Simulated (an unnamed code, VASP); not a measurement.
# One calculation of YN, two programs

```xyz
4
Lattice="4.1796 0.0000 0.0000 -2.0898 3.6196 0.0000 0.0000 0.0000 4.8124" Properties=species:S:1:pos:R:3 pbc="T T T"
Y     0.0000    2.4131   -0.3004
Y     2.0898    1.2065    2.1058
N     0.0000    2.4131    2.1050
N     2.0898    1.2065    4.5113
```

Change from the starting cell: epitaxial_xy strain +4.0%.

Alike in both runs: task single point; functional r2SCAN; k mesh 12 × 12 × 6; no spin polarisation.

```csv
,VASP,unnamed code
version,VASP 6.6.1,unnamed code
potentials or method,"VASP PAW PBE potentials, release 64 (Y_sv, N)","plane waves, PAW"
plane-wave cutoff (eV),660,500
occupations,"gaussian, width 0.01 eV",fixed
valence electrons in the cell,32,32
```

The unnamed code gave:

```
gap on the k mesh at the Fermi level (eV)                     : 1.10
pressure (GPa)                                                : -6.0
traceless stress, the component that is largest in VASP (GPa) : 6.02
```

**Question.** Which values does VASP return?

**Answer.** gap on the k mesh at the Fermi level (eV): 1.12; pressure (GPa): -6.0; traceless stress, the component that is largest in VASP (GPa): 5.96.

VASP's potentials were made for PBE, not for r2SCAN.

Cost of the runs:

- unnamed code: 11 s of wall time on 2 threads of an AMD EPYC 7R13 (Zen 3), started by `dft run input.yaml --threads 2 --pin off --max-ram 29491MiB --backend cpu --events-out ev --progress --plain --runs-dir out`.

Each time is that of a single run on a host shared with other jobs, which can slow it. A time includes anything else that the run computed. The unnamed code was a development build. These times show the scale of the cost.
